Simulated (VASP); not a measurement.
Set up this calculation in VASP 6.6.1, as the native input.

```
Task                   : single point
Functional             : PBEsol
Potentials or basis    : VASP PAW PBE potentials, release 64 (Na_pv, Cl)
Cutoff                 : 500 eV
k mesh                 : 8 × 8 × 8
Occupations            : gaussian, width 0.02 eV
Spin                   : no spin polarisation
Dipole correction      : no
Further INCAR settings : ALGO = Normal; EDIFF = 1e-06; NBANDS = 14
```

The structure of NaCl lies in POSCAR:

```
NaCl
1.0
    0.0000000000      2.8727820575      2.8727820575
    2.7595120575      0.1132700000      2.7595120575
    2.8727820575      2.8727820575      0.0000000000
Na Cl
1 1
Direct
   -0.0101942309      0.0305826928     -0.0101942309
    0.5101942309      0.4694173072      0.5101942309
```

This cell differs from its parent crystal: strained and its atoms moved.

One way to write it, as run:

INCAR

```
SYSTEM = NaCl
ALGO = Normal
EDIFF = 1E-6
ENCUT = 500
GGA = PS
GGA_COMPAT = .False.
ISIF = 2
ISMEAR = 0
LASPH = .True.
LCHARG = .False.
LREAL = .False.
LWAVE = .False.
NBANDS = 14
NELM = 120
PREC = Accurate
SIGMA = 0.02
```

KPOINTS

```
k-points
0
Gamma
  8 8 8
  0 0 0
```

Potentials or basis: VASP PAW PBE potentials, release 64 (Na_pv, Cl).

Command:

```bash
$ cat potpaw_PBE.64/Na_pv/POTCAR potpaw_PBE.64/Cl/POTCAR > POTCAR
$ mpirun -np 1 vasp_std > vasp.out
```

It gave:

```yaml
Pressure: 0.0 GPa
Largest_force: 0.235 eV/Å
Band_gap_on_the_k_mesh: 4.79 eV
```

Caveat: the cell differs from its parent crystal (strained and its atoms moved); the PAW data sets were made with another functional, which shifts forces and pressure a little.

It took 28 s on 1 thread of Intel(R) Xeon(R) Platinum 8375C CPU @ 2.90GHz (Ice Lake), on a shared host, peak memory 0.17 GiB.
